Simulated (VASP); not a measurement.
# PdSO: single point with r2SCAN

PdSO, a slab with vacuum:

```xyz
3
Lattice="3.2895 0.0000 0.0000 -1.6448 2.8488 0.0000 0.0000 0.0000 29.1641" Properties=species:S:1:pos:R:3 pbc="T T T"
Pd    0.0000    0.0000    9.1005
O     0.0000    1.8992   10.0620
S     1.6448    0.9496    7.8376
```

| Item | Value |
| --- | --- |
| Program | VASP 6.6.1 |
| Task | single point |
| Functional | r2SCAN |
| Potentials or basis | VASP PAW PBE potentials, release 64 (Pd, O, S) |
| Cutoff | 520 eV |
| k mesh | 12 × 12 × 1 |
| Occupations | fermi-dirac, width 0.02 eV |
| Spin | no spin polarisation |

```yaml
Largest_force: 0.031 eV/Å
Band_gap_on_the_k_mesh: 0.99 eV, indirect (least direct gap 1.55 eV)
```

Forces on the atoms (eV/Å):
```
Pd   0.000  0.000 -0.021
O    0.000  0.000  0.031
S    0.000  0.000 -0.010
```

Levels at points of the mesh, in eV from the valence-band top:
```tsv
k point	band 8	band 9	band 10	band 11	band 12	band 13	band 14	band 15
(0.00, 0.00, 0.00)	-1.51	-0.54	-0.54	-0.29	2.98	2.98	5.81	6.36
(0.50, 0.00, 0.00)	-2.61	-1.90	-1.78	-0.94	2.15	2.65	7.44	8.20
```

It took 4.7 min on 1 thread of Intel(R) Xeon(R) 6975P-C (Granite Rapids), with other jobs on the host, peak memory 0.45 GiB.

Caveat: the PAW data sets were made with another functional, which shifts forces and pressure a little.
